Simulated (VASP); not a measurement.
# In (I4_1/amd) in VASP: relaxation of cell and atoms with PBE

Aim: the relaxation of cell and atoms of In with PBE.

All numbers are computed with VASP 6.6.1; they aren't measurements. Logs are shortened: lines on timing, memory, paths and dates and some standing lists are left out, and cuts for length are marked.

## Step 1: The cell of the first run

The structure is tetragonal, space group I4_1/amd (No. 141). Conventional cell: a = 6.004 Å, b = 6.004 Å, c = 3.196 Å, α = 90.00°, β = 90.00°, γ = 90.00°. Within 4.1 Å of In (site symmetry -4m2) lie 10 In at 3.11 to 3.84 Å.

## Step 2: Relaxation of cell and atoms, PBE

INCAR reads:

```
SYSTEM = In
PREC = Accurate
ENCUT = 600
EDIFF = 1E-6
ISMEAR = 0
SIGMA = 0.1
LREAL = .False.
LASPH = .True.
NELM = 100
ALGO = Normal
ISIF = 3
LWAVE = .False.
LCHARG = .False.
GGA = PE
IBRION = 2
NSW = 100
EDIFFG = -0.01
```

KPOINTS reads:

```
regular mesh
0
Gamma
  14 14 14
  0 0 0
```

POSCAR reads:

```
In
1.0
   -3.0018499102      3.0018499102      1.5981866029
    3.0018499102     -3.0018499102      1.5981866029
    3.0018499102      3.0018499102     -1.5981866029
In
2
Direct
    0.0000000000      0.0000000000      0.0000000000
    0.7500000000      0.2500000000      0.5000000000
```

Potentials or basis: VASP PAW PBE potentials, release 64 (In_d).

The run is started by

```console
$ cat potpaw_PBE.64/In_d/POTCAR > POTCAR
$ mpirun -np 1 vasp_std > vasp.out
```

OUTCAR:

```text
SYSTEM = In
   PREC = Accurate
   ENCUT = 600
   EDIFF = 1E-6
   ISMEAR = 0
   LREAL = .False.
   LASPH = .True.
   NELM = 100
   ISIF = 3
   GGA = PE
   IBRION = 2
   NSW = 100
   EDIFFG = -0.01

 ion  position               nearest neighbor table
   1  0.000  0.000  0.000-   2 3.11   2 3.11   2 3.11   2 3.11   2 3.84   2 3.84   2 3.84   2 3.84

   2  0.750  0.250  0.500-   1 3.11   1 3.11   1 3.11   1 3.11   1 3.84   1 3.84   1 3.84   1 3.84

  LATTYP: Found a body centered tetragonal cell.
 ALAT       =     6.0036998204
 C/A-ratio  =     0.5324005699

  Lattice vectors:

 A1 = (  -3.0018499102,   3.0018499102,   1.5981866029)
 A2 = (   3.0018499102,  -3.0018499102,   1.5981866029)
 A3 = (   3.0018499102,   3.0018499102,  -1.5981866029)

Analysis of symmetry for initial positions (statically):
=====================================================================
 Subroutine PRICEL returns:
 Original cell was already a primitive cell.

 Routine SETGRP: Setting up the symmetry group for a
 body centered tetragonal supercell.

 Subroutine GETGRP returns: Found 16 space group operations
 (whereof  8 operations were pure point group operations)
 out of a pool of 16 trial point group operations.

The static configuration has the point symmetry D_2d.
 The point group associated with its full space group is D_4h.

Analysis of symmetry for dynamics (positions and initial velocities):
=====================================================================
 Subroutine PRICEL returns:
 Original cell was already a primitive cell.

 Routine SETGRP: Setting up the symmetry group for a
 body centered tetragonal supercell.

 Subroutine GETGRP returns: Found 16 space group operations
 (whereof  8 operations were pure point group operations)
 out of a pool of 16 trial point group operations.

The dynamic configuration has the point symmetry D_2d.
 The point group associated with its full space group is D_4h.

 Subroutine INISYM returns: Found 16 space group operations
 (whereof  8 operations are pure point group operations),
 and found     1 'primitive' translations

----------------------------------------------------------------------------------------

                                     Primitive cell

  volume of cell :      57.6057

  direct lattice vectors                    reciprocal lattice vectors
    -3.001849910  3.001849910  1.598186603     0.000000000  0.166563957  0.312854581
     3.001849910 -3.001849910  1.598186603     0.166563957  0.000000000  0.312854581
     3.001849910  3.001849910 -1.598186603     0.166563957  0.166563957  0.000000000

  length of vectors
     4.536122373  4.536122373  4.536122373     0.354431292  0.354431292  0.235557007

  position of ions in fractional coordinates (direct lattice)
     0.000000000  0.000000000  0.000000000
     0.750000000  0.250000000  0.500000000

  ion indices of the primitive-cell ions
   primitive index   ion index
                 1           1
                 2           2

----------------------------------------------------------------------------------------

 KPOINTS: regular mesh

Automatic generation of k-mesh.
 Grid dimensions read from file:
 generate k-points for:   14   14   14

 Generating k-lattice:

  Cartesian coordinates                     Fractional coordinates (reciprocal lattice)
     0.000000000  0.011897426  0.022346756     0.071428571 -0.000000000  0.000000000
     0.011897426  0.000000000  0.022346756    -0.000000000  0.071428571  0.000000000
     0.011897426  0.011897426  0.000000000     0.000000000  0.000000000  0.071428571

  Length of vectors
     0.025316521  0.025316521  0.016825501

  Shift w.r.t. Gamma in fractional coordinates (k-lattice)
     0.000000000  0.000000000  0.000000000

 Subroutine IBZKPT returns following result:
 ===========================================

 Found    244 irreducible k-points:

 Following reciprocal coordinates:
            Coordinates               Weight
  0.000000  0.000000  0.000000      1.000000
  0.071429 -0.000000  0.000000      8.000000
  0.142857  0.000000  0.000000      8.000000
  0.214286 -0.000000  0.000000      8.000000
  0.285714  0.000000  0.000000      8.000000
  0.357143  0.000000 -0.000000      8.000000
[... 16 lines left out ...]
  0.214286  0.142857 -0.000000     16.000000
  0.285714  0.142857 -0.000000     16.000000
 [... further k-points ...]
   k-points           NKPTS =    244   k-points in BZ     NKDIM =    244   number of bands    NBANDS=     17
   number of dos      NEDOS =    301   number of ions     NIONS =      2
   total plane-waves  NPLWV =  46656
   dimension x,y,z NGX =    36 NGY =   36 NGZ =   36
   dimension x,y,z NGXF=    72 NGYF=   72 NGZF=   72
   ions per type =               2
   NGX,Y,Z   is equivalent  to a cutoff of  13.19, 13.19, 13.19 a.u.
   NGXF,Y,Z  is equivalent  to a cutoff of  26.39, 26.39, 26.39 a.u.
 SYSTEM =  In
   PREC   = accura    normal or accurate (medium, high low for compatibility)
   ISTART =      0    job   : 0-new  1-cont  2-samecut
   ICHARG =      2    charge: 1-file 2-atom 10-const
   ISPIN  =      1    spin polarized calculation?
   LNONCOLLINEAR =      F non collinear calculations
   LSORBIT =      F    spin-orbit coupling
   LASPH  =      T    aspherical Exc in radial PAW
   ENCUT  =  600.0 eV  44.10 Ry    6.64 a.u.   9.06  9.06  9.06*2*pi/ulx,y,z
   NELM   =    100;   NELMIN=  2; NELMDL= -5     # of ELM steps
   EDIFF  = 0.1E-05   stopping-criterion for ELM
   LREAL  =      F    real-space projection
   EDIFFG = -.1E-01   stopping-criterion for IOM
   NSW    =    100    number of steps for IOM
   IBRION =      2    ionic relax: 0-MD 1-quasi-New 2-CG
   NFREE  =      1    steps in history (QN), initial steepest desc. (CG)
   ISIF   =      3    stress and relaxation
   ISYM   =      2    0-nonsym 1-usesym 2-fastsym
   POTIM  = 0.5000    time-step for ionic-motion
   TEBEG  =    0.0;   TEEND  =   0.0 temperature during run
   PSTRESS=    0.0 pullay stress
   NELECT =      26.0000    total number of electrons
   NUPDOWN=      -1.0000    fix difference up-down
   EMIN   =  10.00;   EMAX   =-10.00  energy-range for DOS
   EFERMI =   0.00;   METHOD = LEGACY
   ISMEAR =     0;   SIGMA  =   0.10  broadening in eV -4-tet -1-fermi 0-gaus
   EFERMI_NEDOS =   21; number of points for ismear=-14 and -15
   IALGO  =     38    algorithm
   IMIX   =      4    mixing-type and parameters
     AMIX     =   0.40;   BMIX     =  1.00
     AMIX_MAG =   1.60;   BMIX_MAG =  1.00
  volume/ion in A,a.u.               =      28.80       194.37
  Fermi-wavevector in a.u.,A,eV,Ry     =   1.255772  2.373065 21.455889  1.576963
  Thomas-Fermi vector in A             =   2.389512
   LORBIT       =      0    0 simple, 1 ext, 2 COOP (PROOUT), +10 PAW based schemes
   GGA     = PE    functional components
   LHFCALC =     F    Hartree Fock is set to
   AEXX    =    0.0000 exact exchange contribution
   IVDW    =     0    specifies the selected vdW correction
   LEPSILON=     F    determine dielectric tensor
   LRPA    =     F    only Hartree local field effects (RPA)
 conjugate gradient relaxation of ions
 non-spin polarized calculation
 Gauss-broadening in eV      SIGMA  =   0.10
  energy-cutoff  :      600.00
  volume of cell :       57.61
 maximum number of plane-waves:      1952
   NGX = 19   NGY = 19   NGZ = 19

--------------------------------------- Ionic step        1  -------------------------------------------

 number of electron      26.0000008 magnetization

 Free energy of the ion-electron system (eV)
  ---------------------------------------------------
  ext. energy  EPLUGINS =         0.00000000
  ---------------------------------------------------
  free energy    TOTEN  =        -4.99092534 eV

  energy without entropy =       -4.98506821  energy(sigma->0) =       -4.98799678

------------------------ aborting loop because EDIFF is reached ----------------------------------------

  FORCE on cell =-STRESS in cart. coord.  units (eV):
  Direction    XX          YY          ZZ          XY          YZ          ZX
  --------------------------------------------------------------------------------------
  -------------------------------------------------------------------------------------
  Total       -0.0026048     -0.0026048     -0.0486894      0.0000000      0.0000000      0.0000000
  in kB       -0.0724460     -0.0724460     -1.3541898      0.0000000      0.0000000      0.0000000
  external PRESSURE =      -0.4996939 kB  Pullay stress =       0.0000000 kB

 VOLUME and BASIS-vectors are now :
 -----------------------------------------------------------------------------
  energy-cutoff  :      600.00
  volume of cell :       57.61
      direct lattice vectors                 reciprocal lattice vectors
    -3.001849910  3.001849910  1.598186603     0.000000000  0.166563957  0.312854581
     3.001849910 -3.001849910  1.598186603     0.166563957  0.000000000  0.312854581
     3.001849910  3.001849910 -1.598186603     0.166563957  0.166563957  0.000000000
[... 73 lines left out ...]
 POSITION                                       TOTAL-FORCE (eV/Angst)
 -----------------------------------------------------------------------------------
      0.00000      0.00000     -0.00000        -0.000000      0.000000     -0.000000
     -0.00000      3.00147      0.79719         0.000000     -0.000000      0.000000
 -----------------------------------------------------------------------------------
    total drift:                               -0.000000      0.000000     -0.000000

  FREE ENERGIE OF THE ION-ELECTRON SYSTEM (eV)
  ---------------------------------------------------
  free  energy   TOTEN  =        -4.9909588372 eV

  energy  without entropy=       -4.9850138832  energy(sigma->0) =       -4.98798636

--------------------------------------- Ionic step        4  -------------------------------------------

 number of electron      26.0000007 magnetization

 Free energy of the ion-electron system (eV)
  ---------------------------------------------------
  ext. energy  EPLUGINS =         0.00000000
  ---------------------------------------------------
  free energy    TOTEN  =        -4.99098339 eV

  energy without entropy =       -4.98496472  energy(sigma->0) =       -4.98797406

 E-fermi :   6.4367     XC(G=0):  -9.7686

 val. band max:        6.4350092946   @ k =  -0.2143  -0.3571   0.1429
 cond. band min:       6.4407868773   @ k =  -0.2857  -0.4286   0.2857
 fundamental gap:      0.0057775827
 Fermi energy:         6.4366719031

 k-point     1 :       0.0000    0.0000    0.0000
  band No.  band energies     occupation
      1      -8.4410      2.00000
      2      -8.3378      2.00000
      3      -8.2953      2.00000
      4      -8.2843      2.00000
      5      -7.9827      2.00000
      6      -7.9827      2.00000
[... 9 lines left out ...]
     16      14.1267      0.00000
     17      14.1267      0.00000
[... 441 lines left out ...]
 k-point    24 :       0.2857    0.1429   -0.0000
  band No.  band energies     occupation
      1      -8.3614      2.00000
      2      -8.2347      2.00000
      3      -8.1783      2.00000
      4      -8.1562      2.00000
      5      -8.1081      2.00000
      6      -8.0997      2.00000
[... 9 lines left out ...]
     16      10.1058      0.00000
     17      10.7374      0.00000

 [... further k-points ...]
[... 5 lines left out ...]
  --------------------------------------------------------------------------------------
  -------------------------------------------------------------------------------------
  Total        0.0148890      0.0148890      0.0092998      0.0000000      0.0000000      0.0000000
  in kB        0.4149670      0.4149670      0.2591909      0.0000000      0.0000000      0.0000000
  external PRESSURE =       0.3630416 kB  Pullay stress =       0.0000000 kB

 VOLUME and BASIS-vectors are now :
 -----------------------------------------------------------------------------
  energy-cutoff  :      600.00
  volume of cell :       57.49
      direct lattice vectors                 reciprocal lattice vectors
    -3.003436645  3.003436645  1.593184936     0.000000000  0.166475960  0.313836761
     3.003436645 -3.003436645  1.593184936     0.166475960  0.000000000  0.313836761
     3.003436645  3.003436645 -1.593184936     0.166475960  0.166475960  0.000000000

 POSITION                                       TOTAL-FORCE (eV/Angst)
 -----------------------------------------------------------------------------------
      3.00344     -3.00344      1.59318         0.000000     -0.000000      0.000000
     -0.00000      3.00344      0.79659        -0.000000      0.000000     -0.000000
 -----------------------------------------------------------------------------------
    total drift:                               -0.000000      0.000000     -0.000000

  FREE ENERGIE OF THE ION-ELECTRON SYSTEM (eV)
  ---------------------------------------------------
  free  energy   TOTEN  =        -4.9909833931 eV

  energy  without entropy=       -4.9849647218  energy(sigma->0) =       -4.98797406

 reached required accuracy - stopping structural energy minimisation
```

Wall time 5.3 min (1 thread of AMD EPYC 9R45 (Zen 5), shared host); peak memory 0.37 GiB.

Results:

```yaml
Free_energy: -4.9910 eV
Relaxed_volume: 28.74 Å³/atom
Relaxed_cell: a = 4.536 Å, b = 4.536 Å, c = 4.536 Å, α = 97.08°, β = 97.08°, γ = 138.88°
Space_group_after_relaxing_to_0.1_Å: I4_1/amd (No. 141)
Energy_gained_by_relaxing: 0.0 meV/atom
Ionic_steps: 4
Pressure_after_relaxing: 0.0 GPa
Band_gap_on_the_k_mesh: zero (bands 13 and 14 overlap by 5.74 eV)
```

Final structure:
```
CELL_PARAMETERS angstrom
-3.00344 3.00344 1.59318
3.00344 -3.00344 1.59318
3.00344 3.00344 -1.59318
ATOMIC_POSITIONS crystal
In 0.00000 0.00000 0.00000
In 0.75000 0.25000 0.50000
```

Levels at points of the mesh, in eV from the Fermi level:
```
           k point  band 9  band 10  band 11  band 12  band 13  band 14  band 15  band 16  band 17
(0.00, 0.00, 0.00)  -14.31   -14.16    -8.98    -1.22    -0.38    -0.38     3.98     7.69     7.69
(0.50, 0.00, 0.00)  -14.28   -14.22    -4.33    -3.38    -0.09    -0.02     0.70     3.62     4.59
(0.50, 0.50, 0.00)  -14.33   -14.33    -6.78    -6.78     2.23     2.23     3.16     3.16     8.06
(0.50, 0.50, 0.50)  -14.40   -14.40    -5.21    -5.21    -3.29    -3.29     7.18     7.18    10.99
```

Caveat: spin-orbit coupling is left out, which moves the levels of the heavy elements.
